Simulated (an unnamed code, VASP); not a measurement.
## One calculation of Si, two programs

```xyz
2
Lattice="3.8750 0.0000 0.0000 -1.9375 3.3558 0.0000 0.0000 0.0000 28.0000" Properties=species:S:1:pos:R:3 pbc="T T T"
Si    0.0000    2.2372   14.1430
Si    1.9375    1.1186   13.8570
```

Alike in both runs: task single point; functional PBE; k mesh 15 × 15 × 1; occupations gaussian, width 0.1 eV; no spin polarisation.

```csv
,VASP,unnamed code
version,VASP 6.6.1,unnamed code
potentials or method,"VASP PAW PBE potentials, release 64 (Si)","scalar-relativistic, plane waves, PAW"
plane-wave cutoff (eV),520,420
valence electrons in the cell,8,8
```

|  | VASP | unnamed code | unnamed code less VASP |
| --- | --- | --- | --- |
| gap on the k mesh at the Fermi level (eV) | none | none | - |
| rms of the force components (eV/Å) | 0.086 | 0.086 | +0.0006 |

Atom by atom the forces differ by 0.001 eV/Å (rms over components). A gap of «none» marks a metal or a gap that the smearing closes.

How long it took:

- unnamed code: 6.2 s of wall time on 1 thread of an Arm Neoverse V1, started by `dft run input.yaml --threads 1 --pin off --max-ram 3072MiB --backend cpu --events-out ev --progress --plain --runs-dir out`.

Each run was timed once on a host shared with other jobs, which can slow it. A time includes anything else that the run computed. The unnamed code was a development build. These times show the scale of the cost.
